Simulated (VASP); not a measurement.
# W (Fm-3m) in VASP: single point with PBE

Aim: the single point of W with PBE.

All numbers are computed with VASP 6.6.1; they aren't measurements. Logs are shortened: lines on timing, memory, paths and dates and some standing lists are left out, and cuts for length are marked.

### 1 The cell of the first run

The structure is cubic, space group Fm-3m (No. 225). Conventional cell: a = 4.036 Å, b = 4.036 Å, c = 4.036 Å, α = 90.00°, β = 90.00°, γ = 90.00°. W (site symmetry m-3m) has 12 W at 2.85 Å within 3.8 Å.

This isn't the form of W at room conditions, which is bcc.

### 2 Single point, PBE

Input file INCAR:

```
SYSTEM = W
PREC = Accurate ; ENCUT = 500
EDIFF = 1E-6 ; ISMEAR = -1
SIGMA = 0.05 ; LREAL = .False.
LASPH = .True. ; NELM = 120
ALGO = Normal ; ISIF = 2
LWAVE = .False. ; LCHARG = .False.
GGA = PE ; NBANDS = 13
GGA_COMPAT = .False.
```

Input file KPOINTS:

```
Automatic mesh
0
Gamma
  22 22 22
  0 0 0
```

Input file POSCAR:

```
W
1.0
    0.0000000000      2.0182384195      2.0182384195
    2.0182384195      0.0000000000      2.0182384195
    2.0182384195      2.0182384195      0.0000000000
W
1
Direct
    0.0000000000      0.0000000000      0.0000000000
```

Potentials or basis: VASP PAW PBE potentials, release 64 (W_sv).

On the command line:

```bash
cat potpaw_PBE.64/W_sv/POTCAR > POTCAR
mpirun -np 1 vasp_std > vasp.out
```

OUTCAR:

```text
SYSTEM = W
   PREC = Accurate
   ENCUT = 500
   EDIFF = 1E-6
   ISMEAR = -1
   LREAL = .False.
   LASPH = .True.
   NELM = 120
   ISIF = 2
   GGA = PE

 ion  position               nearest neighbor table
   1  0.000  0.000  0.000-

  LATTYP: Found a face centered cubic cell.
 ALAT       =     4.0364768390

  Lattice vectors:

 A1 = (   0.0000000000,   2.0182384195,   2.0182384195)
 A2 = (   2.0182384195,   0.0000000000,   2.0182384195)
 A3 = (   2.0182384195,   2.0182384195,   0.0000000000)

Analysis of symmetry for initial positions (statically):
=====================================================================
 Subroutine PRICEL returns:
 Original cell was already a primitive cell.

 Routine SETGRP: Setting up the symmetry group for a
 face centered cubic supercell.

 Subroutine GETGRP returns: Found 48 space group operations
 (whereof 48 operations were pure point group operations)
 out of a pool of 48 trial point group operations.

The static configuration has the point symmetry O_h .

Analysis of symmetry for dynamics (positions and initial velocities):
=====================================================================
 Subroutine PRICEL returns:
 Original cell was already a primitive cell.

 Routine SETGRP: Setting up the symmetry group for a
 face centered cubic supercell.

 Subroutine GETGRP returns: Found 48 space group operations
 (whereof 48 operations were pure point group operations)
 out of a pool of 48 trial point group operations.

The dynamic configuration has the point symmetry O_h .

 Subroutine INISYM returns: Found 48 space group operations
 (whereof 48 operations are pure point group operations),
 and found     1 'primitive' translations

----------------------------------------------------------------------------------------

                                     Primitive cell

  volume of cell :      16.4417

  direct lattice vectors                    reciprocal lattice vectors
     0.000000000  2.018238419  2.018238419    -0.247740800  0.247740800  0.247740800
     2.018238419  0.000000000  2.018238419     0.247740800 -0.247740800  0.247740800
     2.018238419  2.018238419  0.000000000     0.247740800  0.247740800 -0.247740800

  length of vectors
     2.854220145  2.854220145  2.854220145     0.429099652  0.429099652  0.429099652

  position of ions in fractional coordinates (direct lattice)
     0.000000000  0.000000000  0.000000000

  ion indices of the primitive-cell ions
   primitive index   ion index
                 1           1

----------------------------------------------------------------------------------------

 KPOINTS: Automatic mesh

Automatic generation of k-mesh.
 Grid dimensions read from file:
 generate k-points for:   22   22   22

 Generating k-lattice:

  Cartesian coordinates                     Fractional coordinates (reciprocal lattice)
    -0.011260945  0.011260945  0.011260945     0.045454545  0.000000000  0.000000000
     0.011260945 -0.011260945  0.011260945     0.000000000  0.045454545  0.000000000
     0.011260945  0.011260945 -0.011260945     0.000000000  0.000000000  0.045454545

  Length of vectors
     0.019504530  0.019504530  0.019504530

  Shift w.r.t. Gamma in fractional coordinates (k-lattice)
     0.000000000  0.000000000  0.000000000

 Subroutine IBZKPT returns following result:
 ===========================================

 Found    328 irreducible k-points:

 Following reciprocal coordinates:
            Coordinates               Weight
  0.000000  0.000000  0.000000      1.000000
  0.045455  0.000000  0.000000      8.000000
  0.090909  0.000000  0.000000      8.000000
  0.136364  0.000000  0.000000      8.000000
  0.181818  0.000000  0.000000      8.000000
  0.227273  0.000000  0.000000      8.000000
[... 16 lines left out ...]
  0.500000  0.045455  0.000000     24.000000
 -0.454545  0.045455  0.000000     24.000000
 [... further k-points ...]
   k-points           NKPTS =    328   k-points in BZ     NKDIM =    328   number of bands    NBANDS=     13
   number of dos      NEDOS =    301   number of ions     NIONS =      1
   total plane-waves  NPLWV =  13824
   dimension x,y,z NGX =    24 NGY =   24 NGZ =   24
   dimension x,y,z NGXF=    48 NGYF=   48 NGZF=   48
   ions per type =               1
   NGX,Y,Z   is equivalent  to a cutoff of  13.98, 13.98, 13.98 a.u.
   NGXF,Y,Z  is equivalent  to a cutoff of  27.96, 27.96, 27.96 a.u.
 SYSTEM =  W
   PREC   = accura    normal or accurate (medium, high low for compatibility)
   ISTART =      0    job   : 0-new  1-cont  2-samecut
   ICHARG =      2    charge: 1-file 2-atom 10-const
   ISPIN  =      1    spin polarized calculation?
   LNONCOLLINEAR =      F non collinear calculations
   LSORBIT =      F    spin-orbit coupling
   LASPH  =      T    aspherical Exc in radial PAW
   ENCUT  =  500.0 eV  36.75 Ry    6.06 a.u.   5.20  5.20  5.20*2*pi/ulx,y,z
   NELM   =    120;   NELMIN=  2; NELMDL= -5     # of ELM steps
   EDIFF  = 0.1E-05   stopping-criterion for ELM
   LREAL  =      F    real-space projection
   EDIFFG = 0.1E-04   stopping-criterion for IOM
   NSW    =      0    number of steps for IOM
   IBRION =     -1    ionic relax: 0-MD 1-quasi-New 2-CG
   NFREE  =      0    steps in history (QN), initial steepest desc. (CG)
   ISIF   =      2    stress and relaxation
   ISYM   =      2    0-nonsym 1-usesym 2-fastsym
   POTIM  = 0.5000    time-step for ionic-motion
   TEBEG  =    0.0;   TEEND  =   0.0 temperature during run
   PSTRESS=    0.0 pullay stress
   NELECT =      14.0000    total number of electrons
   NUPDOWN=      -1.0000    fix difference up-down
   EMIN   =  10.00;   EMAX   =-10.00  energy-range for DOS
   EFERMI =   0.00;   METHOD = LEGACY
   ISMEAR =    -1;   SIGMA  =   0.05  broadening in eV -4-tet -1-fermi 0-gaus
   EFERMI_NEDOS =   21; number of points for ismear=-14 and -15
   IALGO  =     38    algorithm
   IMIX   =      4    mixing-type and parameters
     AMIX     =   0.40;   BMIX     =  1.00
     AMIX_MAG =   1.60;   BMIX_MAG =  1.00
  volume/ion in A,a.u.               =      16.44       110.95
  Fermi-wavevector in a.u.,A,eV,Ry     =   1.551678  2.932247 32.758826  2.407706
  Thomas-Fermi vector in A             =   2.656163
   LORBIT       =      0    0 simple, 1 ext, 2 COOP (PROOUT), +10 PAW based schemes
   GGA     = PE    functional components
   LHFCALC =     F    Hartree Fock is set to
   AEXX    =    0.0000 exact exchange contribution
   IVDW    =     0    specifies the selected vdW correction
   LEPSILON=     F    determine dielectric tensor
   LRPA    =     F    only Hartree local field effects (RPA)
 non-spin polarized calculation
  energy-cutoff  :      500.00
  volume of cell :       16.44
 maximum number of plane-waves:       444
 NGX is ok and might be reduce to    24
   NGX = 11   NGY = 11   NGZ = 11

 number of electron      14.0000002 magnetization

 Free energy of the ion-electron system (eV)
  ---------------------------------------------------
  ext. energy  EPLUGINS =         0.00000000
  ---------------------------------------------------
  free energy    TOTEN  =       -12.47669961 eV

  energy without entropy =      -12.46658169  energy(sigma->0) =      -12.47164065

 E-fermi :  10.4713     XC(G=0): -13.4246

 val. band max:       10.4583992824   @ k =   0.2273   0.0455   0.0000
 cond. band min:      10.4737455130   @ k =  -0.3182   0.1364   0.0000
 fundamental gap:      0.0153462306
 Fermi energy:        10.4713454050

 k-point     1 :       0.0000    0.0000    0.0000
  band No.  band energies     occupation
      1     -63.2081      2.00000
      2     -26.8418      2.00000
      3     -26.8418      2.00000
      4     -26.8418      2.00000
      5       1.4807      2.00000
      6       9.9106      1.99997
      7       9.9106      1.99997
      8       9.9106      1.99997
      9      13.0285      0.00000
     10      13.0285      0.00000
     11      23.2470      0.00000
     12      28.4571      0.00000
     13      28.4571      0.00000

 k-point     2 :       0.0455    0.0000    0.0000
  band No.  band energies     occupation
      1     -63.2060      2.00000
      2     -26.8665      2.00000
      3     -26.8450      2.00000
      4     -26.8450      2.00000
      5       1.5718      2.00000
      6       9.8384      1.99999
      7       9.9538      1.99994
      8       9.9538      1.99994
      9      12.9879      0.00000
     10      12.9879      0.00000
     11      23.4323      0.00000
     12      28.0214      0.00000
     13      28.6282      0.00000

 k-point     3 :       0.0909    0.0000    0.0000
  band No.  band energies     occupation
      1     -63.1999      2.00000
      2     -26.9382      2.00000
      3     -26.8541      2.00000
      4     -26.8541      2.00000
      5       1.8388      2.00000
      6       9.6426      2.00000
      7      10.0727      1.99931
      8      10.0727      1.99931
      9      12.8861      0.00000
     10      12.8861      0.00000
     11      23.9519      0.00000
     12      27.1069      0.00000
     13      29.1297      0.00000
[... 305 lines left out ...]
 k-point    23 :       0.5000    0.0455    0.0000
  band No.  band energies     occupation
      1     -63.1021      2.00000
      2     -27.9706      2.00000
      3     -27.0097      2.00000
      4     -27.0001      2.00000
      5       4.9527      2.00000
      6       9.5613      2.00000
      7       9.7658      2.00000
      8      10.9597      0.00011
      9      15.5048      0.00000
     10      15.6162      0.00000
     11      20.6715      0.00000
     12      23.1009      0.00000
     13      29.0713      0.00000

 k-point    24 :      -0.4545    0.0455    0.0000
  band No.  band energies     occupation
      1     -63.1028      2.00000
      2     -27.9634      2.00000
      3     -27.0129      2.00000
      4     -26.9949      2.00000
      5       4.9502      2.00000
      6       9.5843      2.00000
      7       9.7650      2.00000
      8      10.8894      0.00047
      9      15.3164      0.00000
     10      15.7015      0.00000
     11      20.7480      0.00000
     12      23.1766      0.00000
     13      29.0359      0.00000

 [... further k-points ...]

------------------------ aborting loop because EDIFF is reached ----------------------------------------

  FORCE on cell =-STRESS in cart. coord.  units (eV):
  Direction    XX          YY          ZZ          XY          YZ          ZX
  --------------------------------------------------------------------------------------
  -------------------------------------------------------------------------------------
  Total        0.0433376      0.0433376      0.0433376      0.0000000      0.0000000      0.0000000
  in kB        4.2230705      4.2230705      4.2230705      0.0000000      0.0000000      0.0000000
  external PRESSURE =       4.2230705 kB  Pullay stress =       0.0000000 kB

 VOLUME and BASIS-vectors are now :
 -----------------------------------------------------------------------------
  energy-cutoff  :      500.00
  volume of cell :       16.44
      direct lattice vectors                 reciprocal lattice vectors
     0.000000000  2.018238419  2.018238419    -0.247740800  0.247740800  0.247740800
     2.018238419  0.000000000  2.018238419     0.247740800 -0.247740800  0.247740800
     2.018238419  2.018238419  0.000000000     0.247740800  0.247740800 -0.247740800

 POSITION                                       TOTAL-FORCE (eV/Angst)
 -----------------------------------------------------------------------------------
      0.00000      0.00000      0.00000         0.000000      0.000000      0.000000
 -----------------------------------------------------------------------------------
    total drift:                               -0.000000      0.000000     -0.000000

  FREE ENERGIE OF THE ION-ELECTRON SYSTEM (eV)
  ---------------------------------------------------
  free  energy   TOTEN  =       -12.4766996146 eV

  energy  without entropy=      -12.4665816883  energy(sigma->0) =      -12.47164065
```

Run time: 30 s. Hardware: 1 thread of Intel Xeon 8481C, shared host; peak memory 0.19 GiB.

Results:

```yaml
Free_energy: -12.4767 eV
Pressure: 0.4 GPa
Band_gap_on_the_k_mesh: zero (bands 7 and 8 overlap by 3.59 eV)
```

Caveat: spin-orbit coupling is left out, which moves the levels of the heavy elements.
